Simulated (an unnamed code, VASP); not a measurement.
# Two plane-wave programs on Li3B

```
Li B
1.0
     5.17879    0.00000    0.00000
     0.00000    5.17879    0.00000
     0.00000    0.00000    3.84256
Li B
6 2
Direct
  0.25000 0.75000 0.00000
  0.75000 0.75000 0.00000
  0.75000 0.25000 0.00000
  0.25000 0.25000 0.00000
  0.50000 0.00000 0.49400
  0.00000 0.50000 0.50600
  0.50000 0.00000 0.93360
  0.00000 0.50000 0.06640
```

Change from the starting cell: species swapped into the WO3 type (P4/nmm, No. 129).

Alike in both runs: task relaxation of cell and atoms; functional PBE; k mesh 4 × 4 × 4; occupations gaussian, width 0.1 eV; no spin polarisation.

|  | VASP | unnamed code |
| --- | --- | --- |
| version | VASP 6.6.1 | unnamed code |
| potentials or method | VASP PAW PBE potentials, release 64 (Li_sv, B_h), cutoff 910 eV | scalar-relativistic, plane waves, PAW |
| valence electrons in the cell | 24 | 24 |

VASP gave:

```
gap on the k mesh at the Fermi level, each at its own relaxed structure (eV) : none
relaxed volume (Å³/atom)                                                     : 21.92
relaxed cell length with the largest relative difference (Å)                 : 4.406
```

Estimate the unnamed code's values.

gap on the k mesh at the Fermi level, each at its own relaxed structure (eV): none; relaxed volume (Å³/atom): 22.05; relaxed cell length with the largest relative difference (Å): 4.444.

A gap of «none» marks a metal or a gap that the smearing closes.

The k mesh is coarse, so the values compare programs but aren't converged. Noted on VASP's run: the volume moved by over 15 %.

Run times:

- unnamed code: 53 s of wall time on 1 thread of an Arm Neoverse N1, started by `dft run input.yaml --threads 1 --pin off --max-ram 2048MiB --backend cpu --events-out ev --progress --plain --runs-dir out`.

Each run was timed once on a host shared with other jobs, which can slow it. The unnamed code's time covers its whole relaxation, of 9 steps. The unnamed code was a development build.
